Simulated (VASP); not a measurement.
Write the native input for VASP 6.6.1 that does the following.

```
Task                   : single point
Functional             : PBE
Potentials or basis    : VASP PAW PBE potentials, release 64 (Al, I, Se)
Cutoff                 : 400 eV
k mesh                 : 3 × 3 × 3
Occupations            : fermi-dirac, width 0.05 eV
Spin                   : no spin polarisation
Dipole correction      : no
Further INCAR settings : ALGO = Normal; EDIFF = 1e-06; NBANDS = 28
```

The structure of Al2Se4I lies in POSCAR:

```
Al2Se4I
1.0
    0.0000000000      5.9531080000      0.0000000000
    5.9531080000      0.0000000000      0.0000000000
    2.9765540000      2.9765540000     -5.6005940000
Al I Se
2 1 4
Direct
    0.7507521803      0.2832941735      0.4918510429
    0.4753054891      0.4763145418      0.0139262014
   -0.0009471278     -0.0333656561      0.0031876976
    0.4324198667      0.4514242255      0.7107651438
    0.5722174834      0.1688187881      0.2808655653
    0.8429044760      0.8550001746      0.7207635476
    0.1621603865      0.5750919174      0.2805091746
```

The input as run:

INCAR

```
PREC = Accurate ; ENCUT = 400
EDIFF = 1E-6 ; ISMEAR = -1
SIGMA = 0.05 ; LREAL = False
LASPH = True ; NELM = 120
ALGO = Normal ; ISIF = 2
LWAVE = False ; LCHARG = False
GGA = PE ; NBANDS = 28
GGA_COMPAT = False
```

KPOINTS

```
regular mesh
0
Gamma
  3 3 3
```

Potentials or basis: VASP PAW PBE potentials, release 64 (Al, I, Se).

Launch:

```bash
$ cat potpaw_PBE.64/Al/POTCAR potpaw_PBE.64/I/POTCAR potpaw_PBE.64/Se/POTCAR > POTCAR
$ mpirun -np 1 vasp_std > vasp.out
```

Results of the run:

| Property | Result |
| --- | --- |
| Pressure | 3.3 GPa |
| Largest force | 1.407 eV/Å |
| Band gap on the k mesh | zero (an odd number of electrons rules out a gap without spin polarisation) |

Caveat: the k points lie up to 0.40 Å⁻¹ apart, too coarse for converged energies and pressures of a metal; spin-orbit coupling is left out, which moves the levels of the heavy elements; an odd number of electrons without spin polarisation forces a metal; a magnetic or distorted state may lie lower.

Run time: 110 s on 1 thread of Intel Xeon 8481C, on a shared host, peak memory 0.28 GiB.
